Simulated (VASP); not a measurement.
# Sr (Pnma) in VASP: single point with PBEsol

Aim: the single point of Sr with PBEsol.

Program: VASP 6.6.1. These are calculated values, not measurements. Logs are shortened: lines on timing, memory, paths and dates and some standing lists are left out, and cuts for length are marked.

**1. The cell of the first run**

The typed cell holds 4 atoms: a = 4.439 Å, b = 4.308 Å, c = 14.383 Å, α = 90.00°, β = 90.00°, γ = 90.00°.

**2. Single point, PBEsol**

Input file INCAR:

```
PREC = Accurate
ENCUT = 520
EDIFF = 1E-6
ISMEAR = 0
SIGMA = 0.1
LREAL = F
LASPH = T
NELM = 100
ALGO = Fast
ISIF = 2
LWAVE = F
LCHARG = F
GGA = PS
NBANDS = 28
```

Input file KPOINTS:

```
Automatic mesh
0
Gamma
  4 4 2
```

Input file POSCAR:

```
Sr
1.0
    4.4394725913      0.0000000000      0.0000000000
    0.0000000000      4.3076421694      0.0000000000
    0.0000000000      0.0000000000     14.3828979230
Sr
4
Direct
    0.2503903352      0.2500000000      0.8813886888
    0.2496096648      0.7500000000      0.3813886888
    0.7503903352      0.2500000000      0.6186113112
    0.7496096648      0.7500000000      0.1186113112
```

Potentials or basis: VASP PAW PBE potentials, release 64 (Sr_sv).

Started as:

```
> cat potpaw_PBE.64/Sr_sv/POTCAR > POTCAR
> mpirun -np 1 vasp_std > vasp.out
```

OUTCAR:

```text
PREC = Accurate
   ENCUT = 520
   EDIFF = 1E-6
   ISMEAR = 0
   LREAL = F
   LASPH = T
   NELM = 100
   ISIF = 2
   GGA = PS

 ion  position               nearest neighbor table
   1  0.250  0.250  0.881-   3 4.38   3 4.38   4 4.60   4 4.60   4 4.61   4 4.61
   2  0.250  0.750  0.381-   4 4.38   4 4.38   3 4.60   3 4.60   3 4.61   3 4.61
   3  0.750  0.250  0.619-   1 4.38   1 4.38   2 4.60   2 4.60   2 4.61   2 4.61
   4  0.750  0.750  0.119-   2 4.38   2 4.38   1 4.60   1 4.60   1 4.61   1 4.61

  LATTYP: Found a simple orthorhombic cell.
 ALAT       =     4.3076421694
 B/A-ratio  =     1.0306038470
 C/A-ratio  =     3.3389258804

  Lattice vectors:

 A1 = (   0.0000000000,  -4.3076421694,   0.0000000000)
 A2 = (   4.4394725913,   0.0000000000,   0.0000000000)
 A3 = (   0.0000000000,   0.0000000000,  14.3828979230)

Analysis of symmetry for initial positions (statically):
=====================================================================
 Subroutine PRICEL returns:
 Original cell was already a primitive cell.

 Routine SETGRP: Setting up the symmetry group for a
 simple orthorhombic supercell.

 Subroutine GETGRP returns: Found  8 space group operations
 (whereof  2 operations were pure point group operations)
 out of a pool of  8 trial point group operations.

The static configuration has the point symmetry S_2 .
 The point group associated with its full space group is D_2h.

Analysis of symmetry for dynamics (positions and initial velocities):
=====================================================================
 Subroutine PRICEL returns:
 Original cell was already a primitive cell.

 Routine SETGRP: Setting up the symmetry group for a
 simple orthorhombic supercell.

 Subroutine GETGRP returns: Found  8 space group operations
 (whereof  2 operations were pure point group operations)
 out of a pool of  8 trial point group operations.

The dynamic configuration has the point symmetry S_2 .
 The point group associated with its full space group is D_2h.

 Subroutine INISYM returns: Found  8 space group operations
 (whereof  2 operations are pure point group operations),
 and found     1 'primitive' translations

----------------------------------------------------------------------------------------

                                     Primitive cell

  volume of cell :     275.0536

  direct lattice vectors                    reciprocal lattice vectors
     4.439472591  0.000000000  0.000000000     0.225251982  0.000000000  0.000000000
     0.000000000  4.307642169  0.000000000     0.000000000  0.232145559  0.000000000
     0.000000000  0.000000000 14.382897923     0.000000000  0.000000000  0.069527018

  length of vectors
     4.439472591  4.307642169 14.382897923     0.225251982  0.232145559  0.069527018

  position of ions in fractional coordinates (direct lattice)
     0.250390335  0.250000000  0.881388689
     0.249609665  0.750000000  0.381388689
     0.750390335  0.250000000  0.618611311
     0.749609665  0.750000000  0.118611311

  ion indices of the primitive-cell ions
   primitive index   ion index
                 1           1
                 2           2
                 3           3
                 4           4

----------------------------------------------------------------------------------------

 KPOINTS: Automatic mesh

Automatic generation of k-mesh.
 Grid dimensions read from file:
 generate k-points for:    4    4    2

 Generating k-lattice:

  Cartesian coordinates                     Fractional coordinates (reciprocal lattice)
     0.056312995  0.000000000  0.000000000     0.250000000  0.000000000  0.000000000
     0.000000000  0.058036390  0.000000000     0.000000000  0.250000000  0.000000000
     0.000000000  0.000000000  0.034763509     0.000000000  0.000000000  0.500000000

  Length of vectors
     0.056312995  0.058036390  0.034763509

  Shift w.r.t. Gamma in fractional coordinates (k-lattice)
     0.000000000  0.000000000  0.000000000

 Subroutine IBZKPT returns following result:
 ===========================================

 Found     18 irreducible k-points:

 Following reciprocal coordinates:
            Coordinates               Weight
  0.000000  0.000000  0.000000      1.000000
  0.250000  0.000000  0.000000      2.000000
  0.500000  0.000000  0.000000      1.000000
  0.000000  0.250000  0.000000      2.000000
  0.250000  0.250000  0.000000      4.000000
  0.500000  0.250000  0.000000      2.000000
[... 10 lines left out ...]
  0.250000  0.500000  0.500000      2.000000
  0.500000  0.500000  0.500000      1.000000
   k-points           NKPTS =     18   k-points in BZ     NKDIM =     18   number of bands    NBANDS=     28
   number of dos      NEDOS =    301   number of ions     NIONS =      4
   total plane-waves  NPLWV = 124416
   dimension x,y,z NGX =    36 NGY =   32 NGZ =  108
   dimension x,y,z NGXF=    72 NGYF=   64 NGZF=  216
   ions per type =               4
   NGX,Y,Z   is equivalent  to a cutoff of  13.48, 12.35, 12.48 a.u.
   NGXF,Y,Z  is equivalent  to a cutoff of  26.96, 24.70, 24.97 a.u.
 SYSTEM =  unknown system
   PREC   = accura    normal or accurate (medium, high low for compatibility)
   ISTART =      0    job   : 0-new  1-cont  2-samecut
   ICHARG =      2    charge: 1-file 2-atom 10-const
   ISPIN  =      1    spin polarized calculation?
   LNONCOLLINEAR =      F non collinear calculations
   LSORBIT =      F    spin-orbit coupling
   LASPH  =      T    aspherical Exc in radial PAW
   ENCUT  =  520.0 eV  38.22 Ry    6.18 a.u.   8.25  8.01 26.74*2*pi/ulx,y,z
   NELM   =    100;   NELMIN=  2; NELMDL= -5     # of ELM steps
   EDIFF  = 0.1E-05   stopping-criterion for ELM
   LREAL  =      F    real-space projection
   EDIFFG = 0.1E-04   stopping-criterion for IOM
   NSW    =      0    number of steps for IOM
   IBRION =     -1    ionic relax: 0-MD 1-quasi-New 2-CG
   NFREE  =      0    steps in history (QN), initial steepest desc. (CG)
   ISIF   =      2    stress and relaxation
   ISYM   =      2    0-nonsym 1-usesym 2-fastsym
   POTIM  = 0.5000    time-step for ionic-motion
   TEBEG  =    0.0;   TEEND  =   0.0 temperature during run
   PSTRESS=    0.0 pullay stress
   NELECT =      40.0000    total number of electrons
   NUPDOWN=      -1.0000    fix difference up-down
   EMIN   =  10.00;   EMAX   =-10.00  energy-range for DOS
   EFERMI =   0.00;   METHOD = LEGACY
   ISMEAR =     0;   SIGMA  =   0.10  broadening in eV -4-tet -1-fermi 0-gaus
   EFERMI_NEDOS =   21; number of points for ismear=-14 and -15
   IALGO  =     68    algorithm
   IMIX   =      4    mixing-type and parameters
     AMIX     =   0.40;   BMIX     =  1.00
     AMIX_MAG =   1.60;   BMIX_MAG =  1.00
  volume/ion in A,a.u.               =      68.76       464.04
  Fermi-wavevector in a.u.,A,eV,Ry     =   0.860906  1.626876 10.084081  0.741159
  Thomas-Fermi vector in A             =   1.978480
   LORBIT       =      0    0 simple, 1 ext, 2 COOP (PROOUT), +10 PAW based schemes
   GGA     = PS    functional components
   LHFCALC =     F    Hartree Fock is set to
   AEXX    =    0.0000 exact exchange contribution
   IVDW    =     0    specifies the selected vdW correction
   LEPSILON=     F    determine dielectric tensor
   LRPA    =     F    only Hartree local field effects (RPA)
 non-spin polarized calculation
 RMM-DIIS sequential band-by-band and
 Gauss-broadening in eV      SIGMA  =   0.10
  energy-cutoff  :      520.00
  volume of cell :      275.05
 maximum number of plane-waves:      7456
 NGX is ok and might be reduce to    36
   NGX = 17   NGY = 17   NGZ = 53

 number of electron      40.0000000 magnetization

 Free energy of the ion-electron system (eV)
  ---------------------------------------------------
  ext. energy  EPLUGINS =         0.00000000
  ---------------------------------------------------
  free energy    TOTEN  =        -6.52552027 eV

  energy without entropy =       -6.49305396  energy(sigma->0) =       -6.50928712

 E-fermi :   0.6961     XC(G=0):  -6.7642

 val. band max:        0.6952739931   @ k =   0.5000   0.5000   0.5000
 cond. band min:       0.7041530823   @ k =   0.2500   0.5000   0.0000
 fundamental gap:      0.0088790892
 Fermi energy:         0.6960527964

 k-point     1 :       0.0000    0.0000    0.0000
  band No.  band energies     occupation
      1     -36.2216      2.00000
      2     -36.2187      2.00000
      3     -36.2185      2.00000
      4     -36.2155      2.00000
      5     -18.2388      2.00000
      6     -18.1949      2.00000
[... 20 lines left out ...]
     27       2.6795      0.00000
     28       2.8913      0.00000

 k-point     2 :       0.2500    0.0000    0.0000
  band No.  band energies     occupation
      1     -36.2194      2.00000
      2     -36.2173      2.00000
      3     -36.2172      2.00000
      4     -36.2151      2.00000
      5     -18.2212      2.00000
      6     -18.2111      2.00000
[... 20 lines left out ...]
     27       2.2145      0.00000
     28       2.4775      0.00000

 k-point     3 :       0.5000    0.0000    0.0000
  band No.  band energies     occupation
      1     -36.2160      2.00000
      2     -36.2160      2.00000
      3     -36.2160      2.00000
      4     -36.2160      2.00000
      5     -18.2371      2.00000
      6     -18.2371      2.00000
[... 20 lines left out ...]
     27       2.0783      0.00000
     28       2.0783      0.00000

 k-point     4 :       0.0000    0.2500    0.0000
  band No.  band energies     occupation
      1     -36.2192      2.00000
      2     -36.2171      2.00000
      3     -36.2161      2.00000
      4     -36.2140      2.00000
      5     -18.2307      2.00000
      6     -18.2092      2.00000
[... 392 lines left out ...]
     27       2.7861      0.00000
     28       2.7932      0.00000

 k-point    17 :       0.2500    0.5000    0.5000
  band No.  band energies     occupation
      1     -36.2144      2.00000
      2     -36.2144      2.00000
      3     -36.2122      2.00000
      4     -36.2122      2.00000
      5     -18.2370      2.00000
      6     -18.2370      2.00000
[... 20 lines left out ...]
     27       2.1188      0.00000
     28       2.1297      0.00000

 k-point    18 :       0.5000    0.5000    0.5000
  band No.  band energies     occupation
      1     -36.2121      2.00000
      2     -36.2121      2.00000
      3     -36.2121      2.00000
      4     -36.2121      2.00000
      5     -18.2324      2.00000
      6     -18.2324      2.00000
[... 20 lines left out ...]
     27       1.7892      0.00000
     28       1.7895      0.00000

------------------------ aborting loop because EDIFF is reached ----------------------------------------

  FORCE on cell =-STRESS in cart. coord.  units (eV):
  Direction    XX          YY          ZZ          XY          YZ          ZX
  --------------------------------------------------------------------------------------
  -------------------------------------------------------------------------------------
  Total       -3.4481200     -2.1938859     -3.7284988      0.0000000      0.0000000      0.0000000
  in kB      -20.0851723    -12.7793045    -21.7183685      0.0000000      0.0000000      0.0000000
  external PRESSURE =     -18.1942817 kB  Pullay stress =       0.0000000 kB

 VOLUME and BASIS-vectors are now :
 -----------------------------------------------------------------------------
  energy-cutoff  :      520.00
  volume of cell :      275.05
      direct lattice vectors                 reciprocal lattice vectors
     4.439472591  0.000000000  0.000000000     0.225251982  0.000000000  0.000000000
     0.000000000  4.307642169  0.000000000     0.000000000  0.232145559  0.000000000
     0.000000000  0.000000000 14.382897923     0.000000000  0.000000000  0.069527018

 POSITION                                       TOTAL-FORCE (eV/Angst)
 -----------------------------------------------------------------------------------
      1.11160      1.07691     12.67692        -0.000919     -0.000000      0.169526
      1.10814      3.23073      5.48547         0.000919      0.000000      0.169526
      3.33134      1.07691      8.89742        -0.000919      0.000000     -0.169526
      3.32787      3.23073      1.70597         0.000919      0.000000     -0.169526
 -----------------------------------------------------------------------------------
    total drift:                               -0.000000      0.000000      0.000000

  FREE ENERGIE OF THE ION-ELECTRON SYSTEM (eV)
  ---------------------------------------------------
  free  energy   TOTEN  =        -6.5255202690 eV

  energy  without entropy=       -6.4930539626  energy(sigma->0) =       -6.50928712
```

Wall time 3.1 min (1 thread of Oxide Virtual Turin-like, shared host); peak memory 0.36 GiB.

Results:

| Property | Result |
| --- | --- |
| Free energy | -6.5255 eV |
| Pressure | -1.8 GPa |
| Largest force | 0.170 eV/Å |
| Band gap on the k mesh | zero (bands 20 and 21 overlap by 0.49 eV) |

Forces on the atoms (eV/Å):
```
Sr  -0.001  0.000  0.170
Sr   0.001  0.000  0.170
Sr  -0.001  0.000 -0.170
Sr   0.001  0.000 -0.170
```

Stress tensor (GPa, compression positive):
```
-2.01  0.00  0.00
 0.00 -1.28  0.00
 0.00  0.00 -2.17
```

Caveat: the k points lie up to 0.36 Å⁻¹ apart; the PAW data sets were made with another functional, which shifts forces and pressure a little.
